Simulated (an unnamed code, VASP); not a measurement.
## AlCu3: VASP beside the unnamed code

```
CELL_PARAMETERS angstrom
2.74855 0.00000 0.00000
0.00000 3.44411 0.00000
0.00000 0.00000 5.32790
ATOMIC_POSITIONS crystal
Al 0.50000 0.50000 0.00000
Cu 0.00000 0.00000 0.74627
Cu 0.00000 0.00000 0.25373
Cu 0.50000 0.50000 0.50000
```

Alike in both runs: functional PBE; k mesh 16 × 14 × 10; occupations gaussian, width 0.1 eV; no spin polarisation.

The unnamed code relaxed the structure, and its values are those at the end. VASP's run is a single point on that final structure, the one shown.

```csv
,VASP,unnamed code
version,VASP 6.6.1,unnamed code
potentials or method,"VASP PAW PBE potentials, release 64 (Al, Cu)","scalar-relativistic, plane waves, PAW"
plane-wave cutoff (eV),520,420
valence electrons in the cell,36,60
```

|  | VASP | unnamed code | unnamed code less VASP |
| --- | --- | --- | --- |
| gap on the k mesh at the Fermi level (eV) | none | none | - |
| pressure (GPa) | 0.4 | 0.0 | -0.43 |

A gap of «none» marks a metal or a gap that the smearing closes. The functional is the same, so the differences come from potentials, cutoffs and numerics. VASP's potentials hold 36 valence electrons a cell and the unnamed code's 60, so a difference there can come from the potentials and not from the codes.

Time and hardware:

|  | VASP | unnamed code |
| --- | --- | --- |
| wall time | not given | 93 s |
| run on | 1 core | 1 thread |
| processor | Intel Xeon Platinum 8259CL (Skylake/Cascade Lake) | Arm Neoverse V2 |
| launch command | `mpirun -np 1 vasp_std > vasp.out` | `dft run input.yaml --threads 1 --pin off --max-ram 3072MiB --backend cpu --events-out ev --progress --plain --runs-dir out` |

Each run was timed once on a shared host, so it is rough. The unnamed code's time covers its whole relaxation, of 2 steps. The unnamed code was a development build.
